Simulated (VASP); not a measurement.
# Au (P1) in VASP: a series of runs

Au is run at these levels: PBEsol; tasks: single point.

Program: VASP 6.6.1. These are calculated values, not measurements. Logs are shortened: lines on timing, memory, paths and dates and some standing lists are left out, and cuts for length are marked.

## (1) The cell of the first run

The typed cell holds 7 atoms: a = 5.756 Å, b = 5.756 Å, c = 5.756 Å, α = 60.00°, β = 60.00°, γ = 60.00°.

## (2) Single point, PBEsol

Input file INCAR:

```
PREC     = Accurate       # precision mode
ENCUT    = 400            # plane-wave cutoff, eV
EDIFF    = 1E-6           # SCF threshold, eV
ISMEAR   = -1             # smearing method
SIGMA    = 0.05           # smearing width, eV
LREAL    = F              # projectors in reciprocal space
LASPH    = T              # aspherical terms in the spheres
NELM     = 120            # most SCF steps
ALGO     = Normal         # electronic algorithm
ISIF     = 2              # what is computed and relaxed
LWAVE    = F              # write WAVECAR
LCHARG   = F              # write CHGCAR
GGA      = PS             # functional
NBANDS   = 48             # bands
GGA_COMPAT= F
```

Input file KPOINTS:

```
regular mesh
0
Gamma
  2 2 2
```

Input file POSCAR:

```
Au
1.0
    0.0000000000      4.0700000000      4.0700000000
    4.0700000000      0.0000000000      4.0700000000
    4.0700000000      4.0700000000      0.0000000000
Au
7
Direct
   -0.0453162162      0.0448508600      0.1510525799
    0.0400117936      0.6071528256     -0.0806267813
    0.0085390663      0.4984567568      0.5142734644
    0.5012406634     -0.0087507371      0.0213305897
    0.3936368550     -0.0396282555      0.5661641278
    0.5119232187      0.4880644963      0.0104929975
    0.5899646192      0.4098540541      0.4839796069
```

Potentials or basis: VASP PAW PBE potentials, release 64 (Au).

Launch:

```sh
$ cat potpaw_PBE.64/Au/POTCAR > POTCAR
$ mpirun -np 1 vasp_std > vasp.out
```

OUTCAR:

```text
PREC = Accurate
   ENCUT = 400
   EDIFF = 1E-6
   ISMEAR = -1
   LREAL = F
   LASPH = T
   NELM = 120
   ISIF = 2
   GGA = PS

 ion  position               nearest neighbor table
   1  0.955  0.045  0.151-   6 2.67   3 2.73   4 2.73   7 2.84   5 3.01   2 3.02   2 3.14   5 3.14
                             4 3.23   3 3.23   6 3.31
   2  0.040  0.607  0.919-   6 2.71   4 2.73   3 2.80   5 2.88   7 2.98   1 3.02   7 3.06   3 3.08
                             1 3.14   4 3.17   6 3.18
   3  0.009  0.498  0.514-   1 2.73   5 2.73   7 2.80   2 2.80   6 2.86   6 2.90   7 3.05   2 3.08
                             5 3.16   1 3.23
   4  0.501  0.991  0.021-   1 2.73   2 2.73   7 2.80   5 2.80   6 2.86   6 2.90   7 3.05   5 3.08
                             2 3.17   1 3.23
   5  0.394  0.960  0.566-   6 2.71   3 2.73   4 2.80   2 2.88   7 2.99   1 3.01   7 3.06   4 3.08
                             1 3.14   3 3.16   6 3.18
   6  0.512  0.488  0.010-   1 2.67   2 2.71   5 2.71   7 2.76   3 2.86   4 2.86   4 2.90   3 2.90
                             7 3.06   5 3.18   2 3.18   1 3.31
   7  0.590  0.410  0.484-   6 2.76   4 2.80   3 2.80   1 2.84   2 2.98   5 2.99   3 3.05   4 3.05
                             5 3.06   6 3.06   2 3.06

  LATTYP: Found a face centered cubic cell.
 ALAT       =     8.1400000000

  Lattice vectors:

 A1 = (   0.0000000000,   4.0700000000,   4.0700000000)
 A2 = (   4.0700000000,   0.0000000000,   4.0700000000)
 A3 = (   4.0700000000,   4.0700000000,   0.0000000000)

Analysis of symmetry for initial positions (statically):
=====================================================================
 Subroutine PRICEL returns:
 Original cell was already a primitive cell.

 Routine SETGRP: Setting up the symmetry group for a
 face centered cubic supercell.

 Subroutine GETGRP returns: Found  1 space group operations
 (whereof  1 operations were pure point group operations)
 out of a pool of 48 trial point group operations.

The static configuration has the point symmetry C_1 .

Analysis of symmetry for dynamics (positions and initial velocities):
=====================================================================
 Subroutine PRICEL returns:
 Original cell was already a primitive cell.

 Routine SETGRP: Setting up the symmetry group for a
 face centered cubic supercell.

 Subroutine GETGRP returns: Found  1 space group operations
 (whereof  1 operations were pure point group operations)
 out of a pool of 48 trial point group operations.

The dynamic configuration has the point symmetry C_1 .

 Subroutine INISYM returns: Found  1 space group operations
 (whereof  1 operations are pure point group operations),
 and found     1 'primitive' translations

----------------------------------------------------------------------------------------

                                     Primitive cell

  volume of cell :     134.8383

  direct lattice vectors                    reciprocal lattice vectors
     0.000000000  4.070000000  4.070000000    -0.122850123  0.122850123  0.122850123
     4.070000000  0.000000000  4.070000000     0.122850123 -0.122850123  0.122850123
     4.070000000  4.070000000  0.000000000     0.122850123  0.122850123 -0.122850123

  length of vectors
     5.755849199  5.755849199  5.755849199     0.212782654  0.212782654  0.212782654

  position of ions in fractional coordinates (direct lattice)
     0.954683784  0.044850860  0.151052580
     0.040011794  0.607152826  0.919373219
     0.008539066  0.498456757  0.514273464
     0.501240663  0.991249263  0.021330590
     0.393636855  0.960371745  0.566164128
     0.511923219  0.488064496  0.010492998
     0.589964619  0.409854054  0.483979607

  ion indices of the primitive-cell ions
   primitive index   ion index
                 1           1
                 2           2
                 3           3
                 4           4
                 5           5
                 6           6
                 7           7

----------------------------------------------------------------------------------------

 KPOINTS: regular mesh

Automatic generation of k-mesh.
 Grid dimensions read from file:
 generate k-points for:    2    2    2

 Generating k-lattice:

  Cartesian coordinates                     Fractional coordinates (reciprocal lattice)
    -0.061425061  0.061425061  0.061425061     0.500000000  0.000000000  0.000000000
     0.061425061 -0.061425061  0.061425061     0.000000000  0.500000000  0.000000000
     0.061425061  0.061425061 -0.061425061     0.000000000  0.000000000  0.500000000

  Length of vectors
     0.106391327  0.106391327  0.106391327

  Shift w.r.t. Gamma in fractional coordinates (k-lattice)
     0.000000000  0.000000000  0.000000000

 Subroutine IBZKPT returns following result:
 ===========================================

 Found      8 irreducible k-points:

 Following reciprocal coordinates:
            Coordinates               Weight
  0.000000  0.000000  0.000000      1.000000
  0.500000  0.000000  0.000000      1.000000
  0.000000  0.500000  0.000000      1.000000
  0.000000  0.000000  0.500000      1.000000
  0.500000  0.500000  0.500000      1.000000
  0.500000  0.500000  0.000000      1.000000
  0.000000  0.500000  0.500000      1.000000
  0.500000  0.000000  0.500000      1.000000
   k-points           NKPTS =      8   k-points in BZ     NKDIM =      8   number of bands    NBANDS=     48
   number of dos      NEDOS =    301   number of ions     NIONS =      7
   total plane-waves  NPLWV =  64000
   dimension x,y,z NGX =    40 NGY =   40 NGZ =   40
   dimension x,y,z NGXF=    80 NGYF=   80 NGZF=   80
   ions per type =               7
   NGX,Y,Z   is equivalent  to a cutoff of  11.55, 11.55, 11.55 a.u.
   NGXF,Y,Z  is equivalent  to a cutoff of  23.11, 23.11, 23.11 a.u.
 SYSTEM =  unknown system
   PREC   = accura    normal or accurate (medium, high low for compatibility)
   ISTART =      0    job   : 0-new  1-cont  2-samecut
   ICHARG =      2    charge: 1-file 2-atom 10-const
   ISPIN  =      1    spin polarized calculation?
   LNONCOLLINEAR =      F non collinear calculations
   LSORBIT =      F    spin-orbit coupling
   LASPH  =      T    aspherical Exc in radial PAW
   ENCUT  =  400.0 eV  29.40 Ry    5.42 a.u.   9.39  9.39  9.39*2*pi/ulx,y,z
   NELM   =    120;   NELMIN=  2; NELMDL= -5     # of ELM steps
   EDIFF  = 0.1E-05   stopping-criterion for ELM
   LREAL  =      F    real-space projection
   EDIFFG = 0.1E-04   stopping-criterion for IOM
   NSW    =      0    number of steps for IOM
   IBRION =     -1    ionic relax: 0-MD 1-quasi-New 2-CG
   NFREE  =      0    steps in history (QN), initial steepest desc. (CG)
   ISIF   =      2    stress and relaxation
   ISYM   =      2    0-nonsym 1-usesym 2-fastsym
   POTIM  = 0.5000    time-step for ionic-motion
   TEBEG  =    0.0;   TEEND  =   0.0 temperature during run
   PSTRESS=    0.0 pullay stress
   NELECT =      77.0000    total number of electrons
   NUPDOWN=      -1.0000    fix difference up-down
   EMIN   =  10.00;   EMAX   =-10.00  energy-range for DOS
   EFERMI =   0.00;   METHOD = LEGACY
   ISMEAR =    -1;   SIGMA  =   0.05  broadening in eV -4-tet -1-fermi 0-gaus
   EFERMI_NEDOS =   21; number of points for ismear=-14 and -15
   IALGO  =     38    algorithm
   IMIX   =      4    mixing-type and parameters
     AMIX     =   0.40;   BMIX     =  1.00
     AMIX_MAG =   1.60;   BMIX_MAG =  1.00
  volume/ion in A,a.u.               =      19.26       129.99
  Fermi-wavevector in a.u.,A,eV,Ry     =   1.358211  2.566647 25.099182  1.844738
  Thomas-Fermi vector in A             =   2.485064
   LORBIT       =      0    0 simple, 1 ext, 2 COOP (PROOUT), +10 PAW based schemes
   GGA     = PS    functional components
   LHFCALC =     F    Hartree Fock is set to
   AEXX    =    0.0000 exact exchange contribution
   IVDW    =     0    specifies the selected vdW correction
   LEPSILON=     F    determine dielectric tensor
   LRPA    =     F    only Hartree local field effects (RPA)
 non-spin polarized calculation
  energy-cutoff  :      400.00
  volume of cell :      134.84
 maximum number of plane-waves:      2452
 NGX is ok and might be reduce to    40

 number of electron      76.9999999 magnetization

 Free energy of the ion-electron system (eV)
  ---------------------------------------------------
  ext. energy  EPLUGINS =         0.00000000
  ---------------------------------------------------
  free energy    TOTEN  =       -25.26378995 eV

  energy without entropy =      -25.24439094  energy(sigma->0) =      -25.25409044

 E-fermi :   7.5773     XC(G=0): -12.0865

 val. band max:        7.4695757830   @ k =   0.5000   0.0000   0.5000
 cond. band min:       7.6829717529   @ k =   0.5000   0.0000   0.0000
 fundamental gap:      0.2133959700
 Fermi energy:         7.5773483265

 k-point     1 :       0.0000    0.0000    0.0000
  band No.  band energies     occupation
      1      -1.5476      2.00000
      2       0.9359      2.00000
      3       0.9841      2.00000
      4       1.0166      2.00000
      5       1.1158      2.00000
      6       1.4040      2.00000
[... 40 lines left out ...]
     47      11.0396      0.00000
     48      12.5349      0.00000

 k-point     2 :       0.5000    0.0000    0.0000
  band No.  band energies     occupation
      1      -0.1427      2.00000
      2       0.6852      2.00000
      3       1.0673      2.00000
      4       1.2350      2.00000
      5       1.5753      2.00000
      6       1.9066      2.00000
[... 40 lines left out ...]
     47      14.0146      0.00000
     48      14.9222      0.00000

 k-point     3 :       0.0000    0.5000    0.0000
  band No.  band energies     occupation
      1      -0.1394      2.00000
      2       0.6796      2.00000
      3       1.0699      2.00000
      4       1.2381      2.00000
      5       1.5783      2.00000
      6       1.9087      2.00000
[... 244 lines left out ...]
     47      14.8688      0.00000
     48      15.6536      0.00000

 k-point     8 :       0.5000    0.0000    0.5000
  band No.  band energies     occupation
      1       0.6383      2.00000
      2       0.7219      2.00000
      3       1.5483      2.00000
      4       1.5815      2.00000
      5       1.7487      2.00000
      6       1.9188      2.00000
[... 40 lines left out ...]
     47      15.0856      0.00000
     48      15.3228      0.00000

------------------------ aborting loop because EDIFF is reached ----------------------------------------

  FORCE on cell =-STRESS in cart. coord.  units (eV):
  Direction    XX          YY          ZZ          XY          YZ          ZX
  --------------------------------------------------------------------------------------
  -------------------------------------------------------------------------------------
  Total       -5.8261533     -0.8902615     -5.8904039     -1.0890070     -0.0017603      0.0021382
  in kB      -69.2275984    -10.5782768    -69.9910375    -12.9398143     -0.0209168      0.0254064
  external PRESSURE =     -49.9323043 kB  Pullay stress =       0.0000000 kB

 VOLUME and BASIS-vectors are now :
 -----------------------------------------------------------------------------
  energy-cutoff  :      400.00
  volume of cell :      134.84
      direct lattice vectors                 reciprocal lattice vectors
     0.000000000  4.070000000  4.070000000    -0.122850123  0.122850123  0.122850123
     4.070000000  0.000000000  4.070000000     0.122850123 -0.122850123  0.122850123
     4.070000000  4.070000000  0.000000000     0.122850123  0.122850123 -0.122850123

 POSITION                                       TOTAL-FORCE (eV/Angst)
 -----------------------------------------------------------------------------------
      0.79733      4.50035      4.06811        -0.019037     -0.114642      0.006419
      6.21296      3.90470      2.63396        -0.034788      0.025708      0.005450
      4.12181      2.12785      2.06347         0.049116     -0.001707      0.001592
      4.12120      2.12687      6.07443         0.053385      0.001298     -0.000824
      6.21300      3.90639      5.51081        -0.039777      0.026813     -0.013856
      2.02913      2.12623      4.06995         0.061635      0.037413     -0.002340
      3.63790      4.37095      4.06926        -0.070533      0.025117      0.003560
 -----------------------------------------------------------------------------------
    total drift:                               -0.000030     -0.000111     -0.000003

  FREE ENERGIE OF THE ION-ELECTRON SYSTEM (eV)
  ---------------------------------------------------
  free  energy   TOTEN  =       -25.2637899483 eV

  energy  without entropy=      -25.2443909377  energy(sigma->0) =      -25.25409044
```

Run time: 36 s. Hardware: 1 thread of Intel Xeon (Emerald Rapids), shared host; peak memory 0.24 GiB.

Results:

- Free energy: -25.2638 eV
- Pressure: -5.0 GPa
- Largest force: 0.116 eV/Å
- Band gap on the k mesh: zero (an odd number of electrons rules out a gap without spin polarisation)

Forces on the atoms (eV/Å):
```
Au  -0.019 -0.115  0.006
Au  -0.035  0.026  0.005
Au   0.049 -0.002  0.002
Au   0.053  0.001 -0.001
Au  -0.040  0.027 -0.014
Au   0.062  0.037 -0.002
Au  -0.071  0.025  0.004
```

Levels at points of the mesh, in eV from the Fermi level:
```csv
k point,band 33,band 34,band 35,band 36,band 37,band 38,band 39,band 40,band 41,band 42
"(0.00, 0.00, 0.00)",-2.05,-2.01,-1.86,-1.66,-0.68,0.75,0.75,0.96,2.25,2.32
"(0.50, 0.00, 0.00)",-2.29,-2.18,-2.05,-1.90,-1.75,0.11,0.54,1.13,1.50,1.79
"(0.00, 0.50, 0.00)",-2.30,-2.18,-2.05,-1.90,-1.75,0.11,0.54,1.14,1.50,1.80
"(0.00, 0.00, 0.50)",-2.44,-2.39,-2.09,-1.99,-1.70,0.29,0.53,1.29,1.53,1.64
"(0.50, 0.50, 0.50)",-2.44,-2.39,-2.09,-1.99,-1.70,0.29,0.53,1.29,1.54,1.64
"(0.50, 0.50, 0.00)",-2.48,-2.35,-2.13,-1.86,-1.72,-0.70,-0.49,-0.25,-0.15,5.32
"(0.00, 0.50, 0.50)",-2.49,-2.36,-2.21,-1.84,-1.71,-0.68,-0.51,-0.23,-0.17,5.30
"(0.50, 0.00, 0.50)",-2.42,-2.38,-2.27,-2.26,-2.01,-0.61,-0.57,-0.22,-0.11,5.14
```

Caveat: the k points lie up to 0.67 Å⁻¹ apart, too coarse for converged energies and pressures of a metal; the PAW data sets were made with another functional, which shifts forces and pressure a little; spin-orbit coupling is left out, which moves the levels of the heavy elements.

## (3) Single point, PBEsol

Input file INCAR:

```
SYSTEM = Au
PREC = Accurate ; ENCUT = 400
EDIFF = 1E-6 ; ISMEAR = -1
SIGMA = 0.05 ; LREAL = .False.
LASPH = .True. ; NELM = 120
ALGO = Normal ; ISIF = 2
LWAVE = .False. ; LCHARG = .False.
GGA = PS ; NBANDS = 48
GGA_COMPAT = .False.
```

Input file KPOINTS:

```
regular mesh
0
Gamma
  2 2 2
  0 0 0
```

Input file POSCAR:

```
Au
1.0
    0.0000000000      4.0700000000      4.0700000000
    4.0700000000      0.0000000000      4.0700000000
    4.0700000000      4.0700000000      0.0000000000
Au
7
Direct
   -0.0466630221      0.0468178133      0.3492028256
    0.0411939803      0.6063996314     -0.0661497543
    0.0078638821      0.4994616708      0.4787339066
    0.5004909091     -0.0081685504     -0.0137685504
    0.3940898034     -0.0411777641      0.5810374693
    0.5919866093      0.4080077396      0.0162094595
    0.5110375921      0.4886594595      0.4880680590
```

Potentials or basis: VASP PAW PBE potentials, release 64 (Au).

Launch:

```sh
$ cat potpaw_PBE.64/Au/POTCAR > POTCAR
$ mpirun -np 1 vasp_std > vasp.out
```

It took 52 s on 1 thread of Intel Xeon 8481C, shared host; peak memory 0.24 GiB.

Results (log left out):

```yaml
Free_energy: -25.2657 eV
Pressure: -5.0 GPa
Largest_force: 0.098 eV/Å
Band_gap_on_the_k_mesh: zero (an odd number of electrons rules out a gap without spin polarisation)
```

Forces in eV/Å, atoms in the order of the input:
```
Au   0.048  0.085 -0.003
Au  -0.002  0.007 -0.002
Au  -0.022 -0.030 -0.011
Au  -0.020 -0.029  0.015
Au  -0.001  0.004  0.001
Au  -0.020  0.021 -0.001
Au   0.017 -0.058  0.000
```

Stress tensor (GPa, compression positive):
```
-0.97 -1.17 -0.02
-1.17 -6.95  0.00
-0.02  0.00 -6.98
```

Levels at points of the mesh, in eV from the Fermi level:
```tsv
k point	band 35	band 36	band 37	band 38	band 39	band 40
(0.00, 0.00, 0.00)	-1.86	-1.66	-0.70	0.77	0.77	0.97
(0.50, 0.00, 0.00)	-2.04	-1.90	-1.74	0.11	0.53	1.14
(0.00, 0.50, 0.00)	-2.04	-1.90	-1.74	0.11	0.54	1.14
(0.00, 0.00, 0.50)	-2.08	-1.98	-1.70	0.28	0.53	1.29
(0.50, 0.50, 0.50)	-2.09	-1.99	-1.70	0.28	0.53	1.29
(0.50, 0.50, 0.00)	-2.13	-1.86	-1.72	-0.69	-0.51	-0.26
(0.00, 0.50, 0.50)	-2.27	-2.26	-2.01	-0.63	-0.57	-0.21
(0.50, 0.00, 0.50)	-2.21	-1.83	-1.72	-0.69	-0.52	-0.24
```

Caveat: the k points lie up to 0.67 Å⁻¹ apart, too coarse for converged energies and pressures of a metal; the PAW data sets were made with another functional, which shifts forces and pressure a little; spin-orbit coupling is left out, which moves the levels of the heavy elements.

The gap in the log of VASP goes by the Fermi energy; the results here count the filled bands.